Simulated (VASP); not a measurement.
Set up this calculation in VASP 6.6.1, as the native input.

- Task: single point
- Functional: PBE
- Potentials or basis: VASP PAW PBE potentials, release 64 (Dy_3, Ga_d, S), 4f in core
- Cutoff: 500 eV
- k mesh: 4 × 4 × 2
- Occupations: gaussian, width 0.2 eV
- Spin: no spin polarisation
- Dipole correction: no
- Mended: yes
- Further INCAR settings: ALGO = Normal; EDIFF = 1e-06; NBANDS = 35

The structure of Dy3GaS2 lies in POSCAR:

```
Dy3GaS2
1.0
    5.3537547614     -0.0000000033      0.0000000000
   -2.6768773779      4.6364876306      0.0000000000
    0.0000000000      0.0000000000      5.4452221589
Dy Ga S
3 1 2
Direct
    0.3333333333      0.6666666667      0.0000000000
    0.6666666667      0.3333333333      0.0000000000
    0.0000000000      0.0000000000      0.5000000000
    0.0000000000      0.0000000000      0.0000000000
    0.3333333333      0.6666666667      0.5000000000
    0.6666666667      0.3333333333      0.5000000000
```

The cell was built from a structure type or drawn by symmetry, and may not be a known phase.

One way to write it, as run:

INCAR

```
SYSTEM = Dy3GaS2
PREC = Accurate
ENCUT = 500
EDIFF = 1E-6
ISMEAR = 0
SIGMA = 0.2
LREAL = .False.
LASPH = .True.
NELM = 200
ALGO = Normal
ISIF = 2
LWAVE = .False.
LCHARG = .False.
GGA = PE
NBANDS = 35
GGA_COMPAT = .False.
LMAXMIX = 6
```

KPOINTS

```
regular mesh
0
Gamma
  4 4 2
  0 0 0
```

Potentials or basis: VASP PAW PBE potentials, release 64 (Dy_3, Ga_d, S), 4f in core.

Run with:

```bash
$ cat potpaw_PBE.64/Dy_3/POTCAR potpaw_PBE.64/Ga_d/POTCAR potpaw_PBE.64/S/POTCAR > POTCAR
$ mpirun -np 1 vasp_std > vasp.out
```

It gave:

```json
{"Pressure": "0.3 GPa", "Band gap on the k mesh": "zero (bands 26 and 27 overlap by 0.77 eV)"}
```

Caveat: the k points lie up to 0.58 Å⁻¹ apart, too coarse for converged energies and pressures of a metal; spin-orbit coupling is left out, which moves the levels of the heavy elements; the 4f electrons are frozen in the core, so they carry no moment and show no levels; the run has no spin polarisation.

Wall time 35 s on 1 thread of Intel(R) Xeon(R) Platinum 8488C (Sapphire Rapids), on a shared host, peak memory 0.25 GiB.
